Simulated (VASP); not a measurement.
# Er2AlAs3 (P-4m2) in VASP: further runs, part 2 of 2

VASP 6.6.1.

## 5. Single point, PBE

This run uses another cell than the first one, of 21.46 Å³/atom.

INCAR

```
SYSTEM = Er2AlAs3
PREC     = Accurate       ! precision mode
ENCUT    = 500            ! plane-wave cutoff, eV
EDIFF    = 1E-6           ! SCF threshold, eV
ISMEAR   = 0              ! smearing method
SIGMA    = 0.1            ! smearing width, eV
LREAL    = .False.        ! projectors in reciprocal space
LASPH    = .True.         ! aspherical terms in the spheres
NELM     = 200            ! most SCF steps
ALGO     = Normal         ! electronic algorithm
ISIF     = 2              ! what is computed and relaxed
LWAVE    = .False.        ! write WAVECAR
LCHARG   = .False.        ! write CHGCAR
GGA      = PE             ! functional
NBANDS   = 27             ! bands
GGA_COMPAT= .False.      
LMAXMIX  = 6              ! l up to which the mixer works
```

KPOINTS

```
regular mesh
0
Gamma
  10 10 6
  0 0 0
```

POSCAR

```
Er2AlAs3
1.0
    3.9875319098      0.0000000000      0.0000000000
    0.0000000000      3.9875319098      0.0000000000
    0.0000000000      0.0000000000      8.0971222929
Er Al As
2 1 3
Direct
    0.0000000000      0.5000000000      0.6876726297
    0.5000000000      0.0000000000      0.3123273703
    0.0000000000      0.0000000000      0.0000000000
    0.5000000000      0.5000000000      0.0000000000
    0.0000000000      0.5000000000      0.3292023413
    0.5000000000      0.0000000000      0.6707976587
```

Run with:

```bash
cat potpaw_PBE.64/Er_3/POTCAR potpaw_PBE.64/Al/POTCAR potpaw_PBE.64/As/POTCAR > POTCAR
mpirun -np 1 vasp_std > vasp.out
```

Wall time 2.6 min (1 thread of AMD EPYC 9R45 (Zen 5), shared host); peak memory 0.37 GiB.

It converged, with:

```
Free energy            : -31.7363 eV
Pressure               : 0.3 GPa
Largest force          : 0.014 eV/Å
Band gap on the k mesh : zero (bands 18 and 19 overlap by 1.71 eV)
```

Forces on the atoms (eV/Å):
```
Er   0.000  0.000 -0.007
Er   0.000  0.000  0.007
Al   0.000  0.000  0.000
As   0.000  0.000  0.000
As   0.000  0.000 -0.014
As   0.000  0.000  0.014
```

Stress tensor (GPa, compression positive):
```
0.35 0.00 0.00
0.00 0.35 0.00
0.00 0.00 0.27
```

Levels at points of the mesh, in eV from the Fermi level:
| k point | band 15 | band 16 | band 17 | band 18 | band 19 | band 20 | band 21 | band 22 |
| --- | --- | --- | --- | --- | --- | --- | --- | --- |
| (0.00, 0.00, 0.00) | -0.65 | -0.65 | -0.45 | -0.05 | -0.05 | 0.43 | 1.37 | 2.60 |
| (0.50, 0.00, 0.00) | -2.23 | -1.94 | -0.83 | -0.16 | 1.54 | 1.59 | 1.69 | 1.95 |
| (0.50, 0.50, 0.00) | -2.61 | -2.37 | -1.67 | -1.67 | 0.36 | 1.33 | 1.68 | 2.64 |
| (0.00, 0.00, 0.50) | -0.80 | -0.80 | -0.68 | -0.07 | 0.59 | 0.59 | 1.47 | 1.99 |
| (0.50, 0.00, 0.50) | -2.28 | -2.26 | -0.63 | -0.38 | 1.05 | 1.85 | 2.38 | 2.62 |
| (0.50, 0.50, 0.50) | -1.93 | -1.20 | -0.92 | -0.67 | -0.67 | -0.65 | 2.91 | 2.91 |

Caveat: spin-orbit coupling is left out, which moves the levels of the heavy elements; the 4f electrons are frozen in the core, so they carry no moment and show no levels.

## 6. Relaxation of cell and atoms, PBE

INCAR

```
SYSTEM = Er2AlAs3
PREC = Accurate
ENCUT = 500
EDIFF = 1E-7
ISMEAR = 0
SIGMA = 0.1
LREAL = .False.
LASPH = .True.
NELM = 200
ALGO = Normal
ISIF = 3
LWAVE = .False.
LCHARG = .False.
GGA = PE
IBRION = 2
NSW = 100
EDIFFG = -0.01
GGA_COMPAT = .False.
NELMIN = 4
LMAXMIX = 6
```

KPOINTS

```
Automatic mesh
0
Gamma
  10 10 6
  0 0 0
```

POSCAR

```
Er2AlAs3
1.0
    4.0088131266      0.0000000000      0.0000000000
    0.0000000000      4.0088131266      0.0000000000
    0.0000000000      0.0000000000      7.9342457506
Er Al As
2 1 3
Direct
    0.0000000000      0.5000000000      0.6851447819
    0.5000000000      0.0000000000      0.3148552181
    0.0000000000      0.0000000000      0.0000000000
    0.5000000000      0.5000000000      0.0000000000
    0.0000000000      0.5000000000      0.3225018382
    0.5000000000      0.0000000000      0.6774981618
```

Potentials or basis: VASP PAW PBE potentials, release 64 (Er_3, Al, As), 4f in core.

Run with:

```bash
cat potpaw_PBE.64/Er_3/POTCAR potpaw_PBE.64/Al/POTCAR potpaw_PBE.64/As/POTCAR > POTCAR
mpirun -np 1 vasp_std > vasp.out
```

Run time: 16 min. Hardware: 1 thread of AMD EPYC 9R45 (Zen 5), shared host; peak memory 0.37 GiB.

It converged, with:

| Item | Value |
| --- | --- |
| Free energy | -31.7368 eV |
| Relaxed volume | 21.55 Å³/atom |
| Relaxed cell | a = 3.993 Å, b = 3.993 Å, c = 8.109 Å, α = 90.00°, β = 90.00°, γ = 90.00° |
| Space group after relaxing (to 0.1 Å) | P-4m2 (No. 115) |
| Energy gained by relaxing | 3.0 meV/atom |
| Ionic steps | 13 |
| Pressure after relaxing | 0.0 GPa |
| Band gap on the k mesh | zero (bands 18 and 19 overlap by 1.72 eV) |

Forces in eV/Å, atoms in the order of the input:
```
Er   0.000  0.000  0.002
Er   0.000  0.000 -0.002
Al   0.000  0.000  0.000
As   0.000  0.000  0.000
As   0.000  0.000  0.000
As   0.000  0.000  0.000
```

Step by step:
```csv
step,energy change (eV),largest force (eV/Å),pressure (GPa),volume (Å³)
1,0.0000,0.0869,0.53,127.51
2,-0.0088,0.1235,-0.08,128.82
3,-0.0100,0.1448,-0.43,129.60
4,-0.0135,0.1286,0.07,129.03
5,-0.0135,0.1268,0.14,128.95
6,-0.0160,0.0731,0.08,129.08
7,-0.0174,0.0477,0.01,129.25
8,-0.0174,0.0498,0.01,129.26
9,-0.0177,0.0316,-0.02,129.32
10,-0.0179,0.0023,-0.06,129.41
11,-0.0179,0.0042,-0.05,129.40
12,-0.0179,0.0023,0.08,129.15
13,-0.0179,0.0020,0.01,129.28
```

Final structure:
```
Er Al As
1.0
     3.99271    0.00000    0.00000
     0.00000    3.99271    0.00000
     0.00000    0.00000    8.10942
Er Al As
2 1 3
Direct
  0.00000 0.50000 0.68721
  0.50000 0.00000 0.31279
  0.00000 0.00000 0.00000
  0.50000 0.50000 0.00000
  0.00000 0.50000 0.32880
  0.50000 0.00000 0.67120
```

Levels at points of the mesh, in eV from the Fermi level:
```csv
k point,band 14,band 15,band 16,band 17,band 18,band 19,band 20,band 21,band 22
"(0.00, 0.00, 0.00)",-2.09,-0.64,-0.64,-0.44,-0.06,-0.06,0.43,1.37,2.59
"(0.50, 0.00, 0.00)",-2.23,-2.23,-1.93,-0.82,-0.16,1.54,1.59,1.68,1.94
"(0.50, 0.50, 0.00)",-2.76,-2.60,-2.38,-1.66,-1.66,0.37,1.34,1.66,2.61
"(0.00, 0.00, 0.50)",-1.44,-0.80,-0.80,-0.67,-0.07,0.59,0.59,1.46,1.99
"(0.50, 0.00, 0.50)",-2.41,-2.27,-2.25,-0.63,-0.38,1.04,1.85,2.37,2.61
"(0.50, 0.50, 0.50)",-3.06,-1.91,-1.21,-0.91,-0.67,-0.67,-0.65,2.90,2.90
```

Caveat: spin-orbit coupling is left out, which moves the levels of the heavy elements; the 4f electrons are frozen in the core, so they carry no moment and show no levels. Spin polarisation is off, so any magnetic state and its effect on volume and gap are missing.

## 7. Single point, PBE

This run uses another cell than the first one, of 21.46 Å³/atom.

INCAR

```
SYSTEM = Er2AlAs3
PREC     = Accurate       ! precision mode
ENCUT    = 690            ! plane-wave cutoff, eV
EDIFF    = 1E-6           ! SCF threshold, eV
ISMEAR   = 0              ! smearing method
SIGMA    = 0.1            ! smearing width, eV
LREAL    = .False.        ! projectors in reciprocal space
LASPH    = .True.         ! aspherical terms in the spheres
NELM     = 300            ! most SCF steps
ALGO     = All            ! electronic algorithm
ISIF     = 2              ! what is computed and relaxed
LWAVE    = .False.        ! write WAVECAR
LCHARG   = .False.        ! write CHGCAR
GGA      = PE             ! functional
NBANDS   = 40             ! bands
GGA_COMPAT= .False.      
LMAXMIX  = 6              ! l up to which the mixer works
ISEARCH  = 1            
KPAR     = 4
```

KPOINTS

```
regular mesh
0
Gamma
  10 10 6
  0 0 0
```

POSCAR

```
Er2AlAs3
1.0
    3.9875319098      0.0000000000      0.0000000000
    0.0000000000      3.9875319098      0.0000000000
    0.0000000000      0.0000000000      8.0971222929
Er Al As
2 1 3
Direct
    0.0000000000      0.5000000000      0.6876726297
    0.5000000000      0.0000000000      0.3123273703
    0.0000000000      0.0000000000      0.0000000000
    0.5000000000      0.5000000000      0.0000000000
    0.0000000000      0.5000000000      0.3292023413
    0.5000000000      0.0000000000      0.6707976587
```

Potentials or basis: VASP PAW PBE potentials, release 64 (Er, Al, As).

Run with:

```bash
cat potpaw_PBE.64/Er/POTCAR potpaw_PBE.64/Al/POTCAR potpaw_PBE.64/As/POTCAR > POTCAR
mpirun -np 4 vasp_std > vasp.out
```

OUTCAR:

```text
SYSTEM = Er2AlAs3
   PREC = Accurate
   ENCUT = 690
   EDIFF = 1E-6
   ISMEAR = 0
   LREAL = .False.
   LASPH = .True.
   NELM = 300
   ISIF = 2
   GGA = PE

 ion  position               nearest neighbor table
   1  0.000  0.500  0.688-   6 2.82   6 2.82   6 2.82   6 2.82   5 2.90   3 3.22   4 3.22   4 3.22
                             3 3.22
   2  0.500  0.000  0.312-   5 2.82   5 2.82   5 2.82   5 2.82   6 2.90   3 3.22   3 3.22   4 3.22
                             4 3.22
   3  0.000  0.000  0.000-   4 2.82   4 2.82   4 2.82   4 2.82   2 3.22   2 3.22   1 3.22   1 3.22

   4  0.500  0.500  0.000-   3 2.82   3 2.82   3 2.82   3 2.82   2 3.22   1 3.22   1 3.22   2 3.22

   5  0.000  0.500  0.329-   2 2.82   2 2.82   2 2.82   2 2.82   1 2.90
   6  0.500  0.000  0.671-   1 2.82   1 2.82   1 2.82   1 2.82   2 2.90

  LATTYP: Found a simple tetragonal cell.
 ALAT       =     3.9875319098
 C/A-ratio  =     2.0306100305

  Lattice vectors:

 A1 = (   3.9875319098,   0.0000000000,   0.0000000000)
 A2 = (   0.0000000000,   3.9875319098,   0.0000000000)
 A3 = (   0.0000000000,   0.0000000000,   8.0971222929)

Analysis of symmetry for initial positions (statically):
=====================================================================
 Subroutine PRICEL returns:
 Original cell was already a primitive cell.

 Routine SETGRP: Setting up the symmetry group for a
 simple tetragonal supercell.

 Subroutine GETGRP returns: Found  8 space group operations
 (whereof  8 operations were pure point group operations)
 out of a pool of 16 trial point group operations.

The static configuration has the point symmetry D_2d.

Analysis of symmetry for dynamics (positions and initial velocities):
=====================================================================
 Subroutine PRICEL returns:
 Original cell was already a primitive cell.

 Routine SETGRP: Setting up the symmetry group for a
[... 135 lines left out ...]
  volume/ion in A,a.u.               =      21.46       144.81
  Fermi-wavevector in a.u.,A,eV,Ry     =   1.283194  2.424885 22.403180  1.646587
  Thomas-Fermi vector in A             =   2.415461
   LORBIT       =      0    0 simple, 1 ext, 2 COOP (PROOUT), +10 PAW based schemes
   GGA     = PE    functional components
   LHFCALC =     F    Hartree Fock is set to
   AEXX    =    0.0000 exact exchange contribution
   IVDW    =     0    specifies the selected vdW correction
   LEPSILON=     F    determine dielectric tensor
   LRPA    =     F    only Hartree local field effects (RPA)
 non-spin polarized calculation
 Gauss-broadening in eV      SIGMA  =   0.10
  energy-cutoff  :      690.00
  volume of cell :      128.75
 maximum number of plane-waves:      5328
 NGX is ok and might be reduce to    36

 number of electron      62.0000009 magnetization

 Free energy of the ion-electron system (eV)
  ---------------------------------------------------
  ext. energy  EPLUGINS =         0.00000000
  ---------------------------------------------------
  free energy    TOTEN  =       -30.18071289 eV

  energy without entropy =      -29.96281545  energy(sigma->0) =      -30.07176417

 E-fermi :   4.3565     XC(G=0): -10.5761

 val. band max:        4.3500610414   @ k =   0.2000   0.2000   0.1667
 cond. band min:       4.3504842887   @ k =   0.3000   0.0000   0.5000
 fundamental gap:      0.0004232473
 Fermi energy:         4.3565160823

 k-point     1 :       0.0000    0.0000    0.0000
  band No.  band energies     occupation
      1     -43.3320      2.00000
      2     -43.3280      2.00000
      3     -17.7551      2.00000
      4     -17.6541      2.00000
      5     -17.6307      2.00000
      6     -17.6307      2.00000
[... 1021 lines left out ...]
     39       7.9225      0.00000
     40       8.5127      0.00000

 [... further k-points ...]

------------------------ aborting loop because EDIFF is reached ----------------------------------------

  FORCE on cell =-STRESS in cart. coord.  units (eV):
  Direction    XX          YY          ZZ          XY          YZ          ZX
  --------------------------------------------------------------------------------------
  -------------------------------------------------------------------------------------
  Total       -0.5680050     -0.5680050     -1.4536108      0.0000000      0.0000000      0.0000000
  in kB       -7.0684415     -7.0684415    -18.0892132      0.0000000      0.0000000      0.0000000
  external PRESSURE =     -10.7420321 kB  Pullay stress =       0.0000000 kB

 VOLUME and BASIS-vectors are now :
 -----------------------------------------------------------------------------
  energy-cutoff  :      690.00
  volume of cell :      128.75
      direct lattice vectors                 reciprocal lattice vectors
     3.987531910  0.000000000  0.000000000     0.250781692  0.000000000  0.000000000
     0.000000000  3.987531910  0.000000000     0.000000000  0.250781692  0.000000000
     0.000000000  0.000000000  8.097122293     0.000000000  0.000000000  0.123500667

 POSITION                                       TOTAL-FORCE (eV/Angst)
 -----------------------------------------------------------------------------------
      0.00000      1.99377      5.56817        -0.000000      0.000000      0.109292
      1.99377      0.00000      2.52895        -0.000000      0.000000     -0.109292
      0.00000      0.00000      0.00000        -0.000000     -0.000000     -0.000000
      1.99377      1.99377      0.00000        -0.000000      0.000000     -0.000000
      0.00000      1.99377      2.66559         0.000000     -0.000000     -0.203409
      1.99377      0.00000      5.43153        -0.000000      0.000000      0.203409
 -----------------------------------------------------------------------------------
    total drift:                                0.000000      0.000000      0.000000

  FREE ENERGIE OF THE ION-ELECTRON SYSTEM (eV)
  ---------------------------------------------------
  free  energy   TOTEN  =       -30.1807128921 eV

  energy  without entropy=      -29.9628028910  energy(sigma->0) =      -30.07175789
```

stdout:

```text
POSCAR found type information on POSCAR ErAlAs
 POSCAR found :  3 types and       6 ions
 scaLAPACK will be used
 LDA part: xc-table for (Slater+PW92), standard interpolation
 POSCAR, INCAR and KPOINTS ok, starting setup
[... 99 lines left out ...]
 gam= 1.527 trial= 0.298  step=  0.2128 mean=  0.2979
 gam= 1.298 g(H,U,f)=  0.524E-03 0.517E-03 0.368E-04 ort(H,U,f) = 0.280E-03-0.255E-03-0.337E-04
 gam= 1.298 trial= 0.289  step=  0.1731 mean=  0.2894
 gam= 0.777 g(H,U,f)=  0.265E-03 0.465E-03 0.107E-03 ort(H,U,f) = 0.408E-03-0.321E-03-0.721E-04
 gam= 0.777 trial= 0.278  step=  0.3233 mean=  0.2778
 gam= 0.522 g(H,U,f)=  0.253E-03 0.163E-03 0.211E-04 ort(H,U,f) = 0.121E-03-0.108E-03-0.120E-04
 gam= 0.522 trial= 0.282  step=  0.3592 mean=  0.2823
 gam= 1.487 g(H,U,f)=  0.187E-03 0.375E-03 0.884E-04 ort(H,U,f) = 0.185E-03-0.150E-0
```

Run time: 15 min. Hardware: 4 MPI ranks of Intel Xeon Platinum 8259CL at 2.50GHz (Skylake/Cascade Lake), shared host; peak memory 1.3 GiB.

Results:

```yaml
Free_energy: -30.1807 eV
Pressure: -1.1 GPa
Largest_force: 0.203 eV/Å
Band_gap_on_the_k_mesh: zero (bands 31 and 32 overlap by 0.56 eV)
```

Forces on the atoms (eV/Å):
```
Er   0.000  0.000  0.109
Er   0.000  0.000 -0.109
Al   0.000  0.000  0.000
As   0.000  0.000  0.000
As   0.000  0.000 -0.203
As   0.000  0.000  0.203
```

Levels at points of the mesh, in eV from the Fermi level:
```csv
k point,band 28,band 29,band 30,band 31,band 32,band 33,band 34,band 35,band 36,band 37
"(0.00, 0.00, 0.00)",-0.10,-0.09,-0.09,0.48,0.54,0.54,0.97,0.97,1.32,1.89
"(0.50, 0.00, 0.00)",-0.13,-0.11,-0.10,-0.09,-0.07,0.00,0.49,2.04,2.13,2.25
"(0.50, 0.50, 0.00)",-0.13,-0.13,-0.13,-0.07,-0.07,0.08,0.08,1.17,2.17,2.60
"(0.00, 0.00, 0.50)",-0.05,-0.05,-0.05,0.13,0.50,0.50,0.80,1.46,1.46,2.36
"(0.50, 0.00, 0.50)",-0.13,-0.11,-0.10,-0.09,-0.07,0.11,0.29,1.71,2.41,2.87
"(0.50, 0.50, 0.50)",-0.12,-0.12,-0.10,-0.08,-0.08,0.21,0.32,0.32,0.49,3.63
```

Caveat: spin-orbit coupling is left out, which moves the levels of the heavy elements; semilocal functionals describe open f shells poorly, which spoils levels, moments and volumes. Spin polarisation is off, so any magnetic state and its effect on volume and gap are missing.

## 8. Overview

```tsv
task	potentials or basis	cell	k mesh	cutoff (eV)	second try	gap on the mesh (eV)	pressure (GPa)	relaxed volume (Å³/atom)	largest force (eV/Å)
single point	VASP PAW PBE potentials, release 64 (Er_3, Al, As), 4f in core	a = 4.009, b = 4.009, c = 7.934 Å, 6 atoms, atomic positions A	4 × 4 × 2	500	-	none	0.4	-	-
single point	VASP PAW PBE potentials, release 64 (Er_3, Al, As), 4f in core	a = 3.934, b = 3.934, c = 8.683 Å, 6 atoms, atomic positions B	4 × 4 × 2	500	-	none	-1.8	-	1.36
relaxation of cell and atoms	VASP PAW PBE potentials, release 64 (Er_3, Al, As), 4f in core	relaxed from a = 3.934, b = 3.934, c = 8.683 Å, 6 atoms, atomic positions B	4 × 4 × 2	500	-	none	0.0	21.36	0.02
single point	VASP PAW PBE potentials, release 64 (Er_3, Al, As), 4f in core	a = 3.988, b = 3.988, c = 8.097 Å, 6 atoms, atomic positions C	10 × 10 × 6	500	-	none	0.3	-	0.01
relaxation of cell and atoms	VASP PAW PBE potentials, release 64 (Er_3, Al, As), 4f in core	relaxed from a = 4.009, b = 4.009, c = 7.934 Å, 6 atoms, atomic positions A	10 × 10 × 6	500	-	none	0.0	21.55	-
single point	VASP PAW PBE potentials, release 64 (Er, Al, As)	a = 3.988, b = 3.988, c = 8.097 Å, 6 atoms, atomic positions C	10 × 10 × 6	690	not_converged	none	-1.1	-	0.20
```

Alike in all rows: level PBE; no spin polarisation; smearing gaussian 0.1 eV.

Caveats: some runs use coarse meshes; spin-orbit coupling is left out, which moves the levels of the heavy elements; the 4f electrons are frozen in the core, so they carry no moment and show no levels (at least some runs); forces of over 1 eV/Å act on the atoms, so gaps and moduli don't describe the material at rest (at least some runs); semilocal functionals describe open f shells poorly, which spoils levels, moments and volumes (at least some runs).

Total energies depend on the potentials used, so only differences within one code and one set of settings carry meaning.

The gap in the log of VASP goes by the Fermi energy; the results here count the filled bands.